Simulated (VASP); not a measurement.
# TiO2 (P1) in VASP: relaxation of cell and atoms with PBEsol

Aim: the relaxation of cell and atoms of TiO2 with PBEsol.

Program: VASP 6.6.1. These are calculated values, not measurements. Logs are shortened: lines on timing, memory, paths and dates and some standing lists are left out, and cuts for length are marked.

## Step 1: The cell of the first run

The typed cell holds 6 atoms: a = 5.364 Å, b = 5.537 Å, c = 5.382 Å, α = 139.67°, β = 138.87°, γ = 58.25°.

## Step 2: Relaxation of cell and atoms, PBEsol

File INCAR:

```
SYSTEM = TiO2
PREC     = Accurate       ! precision mode
ENCUT    = 600            ! plane-wave cutoff, eV
EDIFF    = 1E-6           ! SCF threshold, eV
ISMEAR   = -1             ! smearing method
SIGMA    = 0.05           ! smearing width, eV
LREAL    = .False.        ! projectors in reciprocal space
LASPH    = .True.         ! aspherical terms in the spheres
NELM     = 100            ! most SCF steps
ALGO     = Normal         ! electronic algorithm
ISIF     = 3              ! what is computed and relaxed
LWAVE    = .False.        ! write WAVECAR
LCHARG   = .False.        ! write CHGCAR
GGA      = PS             ! functional
IBRION   = 2              ! ionic algorithm
NSW      = 100            ! ionic steps
EDIFFG   = -0.01          ! ionic threshold
```

File KPOINTS:

```
regular mesh
0
Gamma
  6 6 6
  0 0 0
```

File POSCAR:

```
TiO2
1.0
   -1.7531186852      1.8736666536      4.7101148100
    1.9944885968     -1.8833687778      4.8091640608
    1.7707919418      1.9010420344     -4.7139423495
Ti O
2 4
Direct
    0.7517063780      0.2550067816      0.4976967471
   -0.0064049994     -0.0069167913     -0.0012108151
    0.5470958786      0.0490079664      0.5131168573
    0.8009867806      0.7971977950      0.0023595103
    0.2038532625      0.2107889859     -0.0060090642
    0.9535659072      0.4400379191      0.4802523455
```

Potentials or basis: VASP PAW PBE potentials, release 64 (Ti_sv, O).

Command:

```bash
cat potpaw_PBE.64/Ti_sv/POTCAR potpaw_PBE.64/O/POTCAR > POTCAR
mpirun -np 1 vasp_std > vasp.out
```

OUTCAR:

```text
SYSTEM = TiO2
   PREC = Accurate
   ENCUT = 600
   EDIFF = 1E-6
   ISMEAR = -1
   LREAL = .False.
   LASPH = .True.
   NELM = 100
   ISIF = 3
   GGA = PS
   IBRION = 2
   NSW = 100
   EDIFFG = -0.01

 ion  position               nearest neighbor table
   1  0.752  0.255  0.498-   4 1.91   5 1.92   6 1.92   4 1.94   5 1.95   3 2.03   2 2.89
   2  0.994  0.993  0.999-   6 1.84   4 1.87   3 1.92   3 1.96   6 1.99   5 2.06   1 2.89
   3  0.547  0.049  0.513-   2 1.92   2 1.96   1 2.03
   4  0.801  0.797  0.002-   2 1.87   1 1.91   1 1.94
   5  0.204  0.211  0.994-   1 1.92   1 1.95   2 2.06
   6  0.954  0.440  0.480-   2 1.84   1 1.92   2 1.99

  LATTYP: Found a triclinic cell.
 ALAT       =     7.5940836678
 B/A-ratio  =     0.4970648424
 C/A-ratio  =     1.2539160502
 COS(alpha) =     0.0019138490
 COS(beta)  =     0.6158347933
 COS(gamma) =     0.7491151166

  Lattice vectors:

 A1 = (  -1.7884651984,  -5.6757507224,   4.7177698890)
 A2 = (  -0.0176732566,  -3.7747086880,   0.0038275395)
 A3 = (   0.2413699116,  -0.0097021242,   9.5192788708)

Analysis of symmetry for initial positions (statically):
=====================================================================
 Subroutine PRICEL returns:
 Original cell was already a primitive cell.

 Routine SETGRP: Setting up the symmetry group for a
 triclinic supercell.

 Subroutine GETGRP returns: Found  1 space group operations
 (whereof  1 operations were pure point group operations)
 out of a pool of  2 trial point group operations.

The static configuration has the point symmetry C_1 .

Analysis of symmetry for dynamics (positions and initial velocities):
=====================================================================
 Subroutine PRICEL returns:
 Original cell was already a primitive cell.

 Routine SETGRP: Setting up the symmetry group for a
 triclinic supercell.

 Subroutine GETGRP returns: Found  1 space group operations
 (whereof  1 operations were pure point group operations)
 out of a pool of  2 trial point group operations.

The dynamic configuration has the point symmetry C_1 .

 Subroutine INISYM returns: Found  1 space group operations
 (whereof  1 operations are pure point group operations),
 and found     1 'primitive' translations

----------------------------------------------------------------------------------------

[... 115 lines left out ...]
   ISMEAR =    -1;   SIGMA  =   0.05  broadening in eV -4-tet -1-fermi 0-gaus
   EFERMI_NEDOS =   21; number of points for ismear=-14 and -15
   IALGO  =     38    algorithm
   IMIX   =      4    mixing-type and parameters
     AMIX     =   0.40;   BMIX     =  1.00
     AMIX_MAG =   1.60;   BMIX_MAG =  1.00
  volume/ion in A,a.u.               =      11.27        76.03
  Fermi-wavevector in a.u.,A,eV,Ry     =   1.460494  2.759934 29.021819  2.133044
  Thomas-Fermi vector in A             =   2.576937
   LORBIT       =      0    0 simple, 1 ext, 2 COOP (PROOUT), +10 PAW based schemes
   GGA     = PS    functional components
   LHFCALC =     F    Hartree Fock is set to
   AEXX    =    0.0000 exact exchange contribution
   IVDW    =     0    specifies the selected vdW correction
   LEPSILON=     F    determine dielectric tensor
   LRPA    =     F    only Hartree local field effects (RPA)
 conjugate gradient relaxation of ions
 non-spin polarized calculation
  energy-cutoff  :      600.00
  volume of cell :       67.60
 maximum number of plane-waves:      2276
 NGX is ok and might be reduce to    48

--------------------------------------- Ionic step        1  -------------------------------------------

 number of electron      48.0000000 magnetization

 Free energy of the ion-electron system (eV)
  ---------------------------------------------------
  ext. energy  EPLUGINS =         0.00000000
  ---------------------------------------------------
  free energy    TOTEN  =       -56.03086896 eV

  energy without entropy =      -56.03086896  energy(sigma->0) =      -56.03086896

------------------------ aborting loop because EDIFF is reached ----------------------------------------

  FORCE on cell =-STRESS in cart. coord.  units (eV):
  Direction    XX          YY          ZZ          XY          YZ          ZX
  --------------------------------------------------------------------------------------
  -------------------------------------------------------------------------------------
  Total        3.8948192     -2.1399376      2.4455262     -0.1661364      0.4040531     -1.7390513
  in kB       92.3063821    -50.7160633     57.9584483     -3.9373970      9.5759728    -41.2151436
  external PRESSURE =      33.1829224 kB  Pullay stress =       0.0000000 kB
[... 101 lines left out ...]
  FREE ENERGIE OF THE ION-ELECTRON SYSTEM (eV)
  ---------------------------------------------------
  free  energy   TOTEN  =       -56.1704925919 eV

  energy  without entropy=      -56.1704925919  energy(sigma->0) =      -56.17049259

[... ionic steps 4 to 23 ...]

--------------------------------------- Ionic step       24  -------------------------------------------

 number of electron      47.9999999 magnetization

------------------------ aborting loop because EDIFF is reached ----------------------------------------
[... 75 lines left out ...]
--------------------------------------- Ionic step       26  -------------------------------------------

 number of electron      47.9999999 magnetization

 Free energy of the ion-electron system (eV)
  ---------------------------------------------------
  ext. energy  EPLUGINS =         0.00000000
  ---------------------------------------------------
  free energy    TOTEN  =       -56.22561826 eV

  energy without entropy =      -56.22561826  energy(sigma->0) =      -56.22561826

 E-fermi :   4.3712     XC(G=0): -11.0232

 val. band max:        3.2493266040   @ k =  -0.0000   0.0000   0.5000
 cond. band min:       5.3758818940   @ k =   0.0000   0.0000   0.0000
 fundamental gap:      2.1265552900
 Fermi energy:         4.3712157160

 k-point     1 :       0.0000    0.0000    0.0000
  band No.  band energies     occupation
      1     -52.8229      2.00000
      2     -52.7612      2.00000
      3     -29.4116      2.00000
      4     -29.1657      2.00000
      5     -29.1650      2.00000
      6     -29.0932      2.00000
[... 733 lines left out ...]
     27       6.8157      0.00000
     28       6.9462      0.00000

 [... further k-points ...]
[... 5 lines left out ...]
  --------------------------------------------------------------------------------------
  -------------------------------------------------------------------------------------
  Total       -0.0257017     -0.0345635     -0.0330629     -0.0020593      0.0017131     -0.0065114
  in kB       -0.6052700     -0.8139632     -0.7786240     -0.0484955      0.0403429     -0.1533427
  external PRESSURE =      -0.7326191 kB  Pullay stress =       0.0000000 kB
[... 21 lines left out ...]
  FREE ENERGIE OF THE ION-ELECTRON SYSTEM (eV)
  ---------------------------------------------------
  free  energy   TOTEN  =       -56.2256182614 eV

  energy  without entropy=      -56.2256182614  energy(sigma->0) =      -56.22561826

 reached required accuracy - stopping structural energy minimisation
```

Run time: 59 min. Hardware: 1 thread of AMD EPYC 9R45 (Zen 5), shared host; peak memory 0.47 GiB.

What came out:

| Item | Value |
| --- | --- |
| Free energy | -56.2256 eV |
| Relaxed volume | 11.34 Å³/atom |
| Relaxed cell | a = 5.472 Å, b = 5.476 Å, c = 5.473 Å, α = 139.69°, β = 139.67°, γ = 58.33° |
| Space group after relaxing (to 0.1 Å) | I4_1/amd (No. 141) |
| Energy gained by relaxing | 32.5 meV/atom |
| Ionic steps | 26 |
| Pressure after relaxing | -0.1 GPa |
| Largest force after relaxing | 0.008 eV/Å |
| Band gap on the k mesh | 2.13 eV (least direct gap 2.43 eV) |

Forces on the atoms (eV/Å):
```
Ti  -0.007 -0.001  0.003
Ti  -0.001  0.000 -0.004
O    0.008  0.000  0.000
O    0.001 -0.001  0.006
O   -0.005  0.000  0.000
O    0.004  0.002 -0.005
```

The path:
| step | energy change (eV) | largest force (eV/Å) | pressure (GPa) | volume (Å³) |
| --- | --- | --- | --- | --- |
| 1 | 0.0000 | 1.8916 | 3.32 | 67.60 |
| 2 | 0.0245 | 1.6459 | -5.08 | 69.85 |
| 3 | -0.1396 | 0.4762 | -1.68 | 68.65 |
| 4 | -0.1831 | 0.2321 | 0.56 | 67.86 |
| 5 | -0.1854 | 0.2160 | 1.28 | 67.65 |
| 6 | -0.1910 | 0.1914 | -0.84 | 68.29 |
| 7 | -0.1917 | 0.1447 | -0.33 | 68.13 |
| 8 | -0.1932 | 0.0714 | -0.09 | 68.06 |
| 9 | -0.1933 | 0.0654 | -0.10 | 68.07 |
| 10 | -0.1938 | 0.0580 | 0.12 | 67.99 |
| 11 | -0.1939 | 0.0576 | 0.31 | 67.93 |
| 12 | -0.1942 | 0.0396 | 0.17 | 67.99 |
| 13 | -0.1943 | 0.0374 | -0.09 | 68.06 |
| 14 | -0.1943 | 0.0327 | -0.09 | 68.04 |
| 15 | -0.1944 | 0.0290 | -0.04 | 68.03 |
| 16 | -0.1945 | 0.0488 | 0.05 | 68.00 |
| 17 | -0.1946 | 0.0291 | 0.07 | 68.00 |
| 18 | -0.1947 | 0.0194 | 0.07 | 67.99 |
| 19 | -0.1947 | 0.0136 | 0.03 | 68.02 |
| 20 | -0.1947 | 0.0160 | -0.22 | 68.09 |
| 21 | -0.1947 | 0.0146 | -0.18 | 68.06 |
| 22 | -0.1947 | 0.0136 | -0.09 | 68.03 |
| 23 | -0.1947 | 0.0143 | -0.08 | 68.04 |
| 24 | -0.1947 | 0.0146 | -0.09 | 68.05 |
| 25 | -0.1947 | 0.0147 | -0.12 | 68.05 |
| 26 | -0.1947 | 0.0075 | -0.07 | 68.03 |

Final structure:
```yaml
crystal:
  lattice:
    - [-1.88328, 1.88570, 4.77858]
    - [1.88932, -1.88693, 4.78111]
    - [1.88344, 1.88699, -4.77929]
  atoms:
    - { symbol: Ti, position: [0.75031, 0.24997, 0.49868] }
    - { symbol: Ti, position: [0.00005, 0.99873, 0.99712] }
    - { symbol: O, position: [0.54250, 0.04017, 0.49615] }
    - { symbol: O, position: [0.79284, 0.79188, 0.99829] }
    - { symbol: O, position: [0.20776, 0.20799, 0.99903] }
    - { symbol: O, position: [0.95734, 0.45637, 0.49692] }
```

Caveat: the PAW data sets were made with another functional, which shifts forces and pressure a little. A k mesh can miss the band edges.
